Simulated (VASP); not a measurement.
# AlGaC4N4 (Cmmm) in VASP: further runs, part 2 of 2

VASP 6.6.1. The steps go on from the part before.

## 3. Single point, PBE, collinear spin, ferromagnetic start

The input, INCAR:

```
SYSTEM = AlGaC4N4
PREC = Accurate ; ENCUT = 520
EDIFF = 1E-7 ; ISMEAR = 0
SIGMA = 0.1 ; LREAL = .FALSE.
LASPH = .TRUE. ; NELM = 150
ALGO = Normal ; ISIF = 2
LWAVE = .FALSE. ; LCHARG = .FALSE.
ISPIN = 2 ; MAGMOM = 0 0 1 1 1 1 1 1 1 1
LORBIT = 11 ; GGA = PE
NBANDS = 41
```

The input, KPOINTS:

```
Automatic mesh
0
G
  4 4 6
  0 0 0
```

The input, POSCAR:

```
AlGaC4N4
1.0
    4.1198375623     -5.3707782957      0.0000000000
    4.1198375623      5.3707782957      0.0000000000
    0.0000000000      0.0000000000      3.0991216761
Al Ga C N
1 1 4 4
Direct
    0.0000000000      0.0000000000      0.0000000000
    0.5000000000      0.5000000000      0.0000000000
    0.1953903253      0.8046096747      0.0000000000
    0.8046096747      0.1953903253      0.0000000000
    0.1833756711      0.1833756711      0.5000000000
    0.8166243289      0.8166243289      0.5000000000
    0.3037517194      0.6962482806      0.0000000000
    0.6962482806      0.3037517194      0.0000000000
    0.3314344876      0.3314344876      0.5000000000
    0.6685655124      0.6685655124      0.5000000000
```

Potentials or basis: VASP PAW PBE potentials, release 64 (Al, Ga_d, C, N).

On the command line:

```bash
cat potpaw_PBE.64/Al/POTCAR potpaw_PBE.64/Ga_d/POTCAR potpaw_PBE.64/C/POTCAR potpaw_PBE.64/N/POTCAR > POTCAR
mpirun -np 1 vasp_std > vasp.out
```

OUTCAR:

```text
SYSTEM = AlGaC4N4
   PREC = Accurate
   ENCUT = 520
   EDIFF = 1E-7
   ISMEAR = 0
   LREAL = .FALSE.
   LASPH = .TRUE.
   NELM = 150
   ISIF = 2
   ISPIN = 2
   LORBIT = 11
   GGA = PE

 ion  position               nearest neighbor table
   1  0.000  0.000  0.000-   3 2.10   4 2.10   5 2.16   6 2.16   5 2.16   6 2.16
   2  0.500  0.500  0.000-   9 2.08  10 2.08   9 2.08  10 2.08   7 2.11   8 2.11
   3  0.195  0.805  0.000-   7 1.16   1 2.10
   4  0.805  0.195  0.000-   8 1.16   1 2.10
   5  0.183  0.183  0.500-   9 1.22   1 2.16   1 2.16
   6  0.817  0.817  0.500-  10 1.22   1 2.16   1 2.16
   7  0.304  0.696  0.000-   3 1.16   2 2.11
   8  0.696  0.304  0.000-   4 1.16   2 2.11
   9  0.331  0.331  0.500-   5 1.22   2 2.08   2 2.08
  10  0.669  0.669  0.500-   6 1.22   2 2.08   2 2.08

  LATTYP: Found a base centered orthorhombic cell.
 ALAT       =     8.2396751246
 B/A-ratio  =     1.3036383630
 C/A-ratio  =     0.3761218287

  Lattice vectors:

 A1 = (   4.1198375623,  -5.3707782957,   0.0000000000)
 A2 = (   4.1198375623,   5.3707782957,   0.0000000000)
 A3 = (   0.0000000000,   0.0000000000,   3.0991216761)

Analysis of symmetry for initial positions (statically):
=====================================================================
 Subroutine PRICEL returns:
 Original cell was already a primitive cell.

 Routine SETGRP: Setting up the symmetry group for a
 base centered orthorhombic supercell.

 Subroutine GETGRP returns: Found  8 space group operations
 (whereof  8 operations were pure point group operations)
 out of a pool of  8 trial point group operations.

The static configuration has the point symmetry D_2h.

Analysis of symmetry for dynamics (positions and initial velocities):
=====================================================================
 Subroutine PRICEL returns:
[... 1190 lines left out ...]
      3     -15.8836      1.00000
      4     -15.8578      1.00000
      5     -12.7003      1.00000
      6     -12.5508      1.00000
[... 973 lines left out ...]
     37      10.8966      0.00000
     38      11.2327      0.00000

 [... further k-points ...]

 [bands above 38 left out]

------------------------ aborting loop because EDIFF is reached ----------------------------------------

  FORCE on cell =-STRESS in cart. coord.  units (eV):
  Direction    XX          YY          ZZ          XY          YZ          ZX
  --------------------------------------------------------------------------------------
  -------------------------------------------------------------------------------------
  Total        0.4993270      0.9014228     -0.1342490      0.0000000      0.0000000      0.0000000
  in kB        5.8332384     10.5306009     -1.5683234      0.0000000      0.0000000      0.0000000
  external PRESSURE =       4.9318386 kB  Pullay stress =       0.0000000 kB

 VOLUME and BASIS-vectors are now :
 -----------------------------------------------------------------------------
  energy-cutoff  :      520.00
  volume of cell :      137.15
      direct lattice vectors                 reciprocal lattice vectors
     4.119837562 -5.370778296  0.000000000     0.121364008 -0.093096377  0.000000000
     4.119837562  5.370778296  0.000000000     0.121364008  0.093096377  0.000000000
     0.000000000  0.000000000  3.099121676     0.000000000  0.000000000  0.322672068

 POSITION                                       TOTAL-FORCE (eV/Angst)
 -----------------------------------------------------------------------------------
      0.00000      0.00000      0.00000         0.000000      0.000000     -0.000000
      4.11984      0.00000      0.00000         0.000000     -0.000000     -0.000000
      4.11984      3.27198      0.00000         0.000000      0.418391     -0.000000
      4.11984     -3.27198      0.00000         0.000000     -0.418391     -0.000000
      1.51096      0.00000      1.54956        -0.216974      0.000000     -0.000000
      6.72872      0.00000      1.54956         0.216974      0.000000     -0.000000
      4.11984      2.10801      0.00000         0.000000     -0.418212      0.000000
      4.11984     -2.10801      0.00000         0.000000      0.418212     -0.000000
      2.73091      0.00000      1.54956         0.174803      0.000000      0.000000
      5.50876      0.00000      1.54956        -0.174803      0.000000     -0.000000
 -----------------------------------------------------------------------------------
    total drift:                               -0.000000     -0.000000     -0.000000

  FREE ENERGIE OF THE ION-ELECTRON SYSTEM (eV)
  ---------------------------------------------------
  free  energy   TOTEN  =       -73.9295626662 eV

  energy  without entropy=      -73.9258544105  energy(sigma->0) =      -73.92770854

 total charge

# of ion       s       p       d       tot
------------------------------------------
    1        0.345   0.376   0.000   0.720
    2        0.725   0.679  10.157  11.561
    3        0.970   1.636   0.000   2.606
    4        0.970   1.636   0.000   2.606
    5        0.931   1.598   0.000   2.529
    6        0.931   1.598   0.000   2.529
    7        1.307   2.595   0.000   3.902
    8        1.307   2.595   0.000   3.902
    9        1.276   2.598   0.000   3.874
   10        1.276   2.598   0.000   3.874
--------------------------------------------------
tot         10.037  17.908  10.157  38.102

 magnetization (x)

# of ion       s       p       d       tot
------------------------------------------
    1       -0.000  -0.000   0.000  -0.000
    2        0.000   0.000  -0.000   0.000
    3       -0.000   0.000   0.000   0.000
    4       -0.000   0.000   0.000   0.000
    5       -0.000   0.000   0.000   0.000
    6       -0.000   0.000   0.000   0.000
    7       -0.000   0.000   0.000   0.000
    8       -0.000   0.000   0.000   0.000
    9        0.000   0.000   0.000   0.000
   10        0.000   0.000   0.000   0.000
--------------------------------------------------
tot          0.000   0.000  -0.000   0.000
```

OSZICAR:

```text
N       E                     dE             d eps       ncg     rms          rms(c)
DAV:   1     0.433262159627E+03    0.43326E+03   -0.23026E+04  5042   0.141E+03
DAV:   2    -0.911221125705E+01   -0.44237E+03   -0.40407E+03  5369   0.427E+02
DAV:   3    -0.748981188757E+02   -0.65786E+02   -0.64217E+02  5583   0.131E+02
DAV:   4    -0.779653451893E+02   -0.30672E+01   -0.30458E+01  5722   0.327E+01
DAV:   5    -0.780586632309E+02   -0.93318E-01   -0.93231E-01  6000   0.524E+00    0.201E+01
DAV:   6    -0.736335047552E+02    0.44252E+01   -0.12845E+01  6031   0.320E+01    0.854E+00
DAV:   7    -0.739574856575E+02   -0.32398E+00   -0.34016E+00  5536   0.981E+00    0.449E+00
DAV:   8    -0.739234292832E+02    0.34056E-01   -0.69349E-01  5555   0.460E+00    0.207E+00
DAV:   9    -0.739250496759E+02   -0.16204E-02   -0.56499E-02  5774   0.141E+00    0.716E-01
DAV:  10    -0.739280450679E+02   -0.29954E-02   -0.92578E-03  5783   0.645E-01    0.271E-01
DAV:  11    -0.739289509213E+02   -0.90585E-03   -0.14374E-03  5240   0.238E-01    0.112E-01
DAV:  12    -0.739293266726E+02   -0.37575E-03   -0.22035E-04  5352   0.973E-02    0.638E-02
DAV:  13    -0.739295423966E+02   -0.21572E-03   -0.17027E-04  4935   0.675E-02    0.175E-02
DAV:  14    -0.739295571245E+02   -0.14728E-04   -0.14314E-05  6150   0.366E-02    0.811E-03
DAV:  15    -0.739295613015E+02   -0.41770E-05   -0.44833E-06  5516   0.141E-02    0.436E-03
DAV:  16    -0.739295624780E+02   -0.11765E-05   -0.13924E-06  5117   0.641E-03    0.177E-03
DAV:  17    -0.739295626335E+02   -0.15551E-06   -0.12363E-07  4160   0.221E-03    0.858E-04
DAV:  18    -0.739295626662E+02   -0.32659E-07   -0.68199E-08  3524   0.163E-03
   1 F= -.73929563E+02 E0= -.73927709E+02  d E =-.370826E-02  mag=     0.0000
```

Wall time 5.6 min (1 thread of Intel Xeon 8481C, shared host); peak memory 0.43 GiB.

What came out:

| Quantity | Value |
| --- | --- |
| Free energy | -73.9296 eV |
| Pressure | 0.5 GPa |
| Largest force | 0.418 eV/Å |
| Band gap on the k mesh | zero (filled and empty bands overlap) |
| Net moment | 0.00 μB per cell |
| Valence electrons inside the program's atomic spheres | Al 0.72; Ga 11.56; C 2.61, 2.53 (each value once); N 3.90, 3.87 (each value once) |

Forces on the atoms (eV/Å):
```
Al   0.000  0.000  0.000
Ga   0.000  0.000  0.000
C    0.000  0.418  0.000
C    0.000 -0.418  0.000
C   -0.217  0.000  0.000
C    0.217  0.000  0.000
N    0.000 -0.418  0.000
N    0.000  0.418  0.000
N    0.175  0.000  0.000
N   -0.175  0.000  0.000
```

Stress tensor (GPa, compression positive):
```
 0.58  0.00  0.00
 0.00  1.05  0.00
 0.00  0.00 -0.16
```

Levels at points of the mesh, in eV from the Fermi level:
Spin up:
| k point | band 22 | band 23 | band 24 | band 25 | band 26 | band 27 | band 28 | band 29 | band 30 | band 31 |
| --- | --- | --- | --- | --- | --- | --- | --- | --- | --- | --- |
| (0.00, 0.00, 0.00) | -3.99 | -3.71 | -3.55 | -3.47 | 1.23 | 1.35 | 2.62 | 2.99 | 3.05 | 3.38 |
| (0.50, 0.00, 0.00) | -3.92 | -3.85 | -3.54 | -3.53 | 1.43 | 2.10 | 2.13 | 2.59 | 3.68 | 3.85 |
| (0.50, 0.50, 0.00) | -4.20 | -3.87 | -3.60 | -3.57 | 1.57 | 2.13 | 2.22 | 3.05 | 3.59 | 3.64 |
| (0.00, 0.00, 0.50) | -4.56 | -4.38 | -4.26 | -4.04 | -1.86 | -0.75 | 1.52 | 2.63 | 3.09 | 3.22 |
| (0.50, 0.00, 0.50) | -4.56 | -4.45 | -4.36 | -4.33 | -1.62 | -0.73 | 0.98 | 2.06 | 3.41 | 3.51 |
| (0.50, 0.50, 0.50) | -4.33 | -4.24 | -4.23 | -4.05 | -1.22 | -0.78 | 0.23 | 2.80 | 2.98 | 3.04 |
Spin down:
| k point | band 24 | band 25 | band 26 | band 27 | band 28 | band 29 |
| --- | --- | --- | --- | --- | --- | --- |
| (0.00, 0.00, 0.00) | -3.55 | -3.47 | 1.23 | 1.35 | 2.62 | 2.99 |
| (0.50, 0.00, 0.00) | -3.54 | -3.53 | 1.43 | 2.10 | 2.13 | 2.59 |
| (0.50, 0.50, 0.00) | -3.60 | -3.57 | 1.57 | 2.13 | 2.22 | 3.05 |
| (0.00, 0.00, 0.50) | -4.26 | -4.04 | -1.86 | -0.75 | 1.52 | 2.63 |
| (0.50, 0.00, 0.50) | -4.36 | -4.33 | -1.62 | -0.73 | 0.98 | 2.06 |
| (0.50, 0.50, 0.50) | -4.23 | -4.05 | -1.22 | -0.78 | 0.23 | 2.80 |
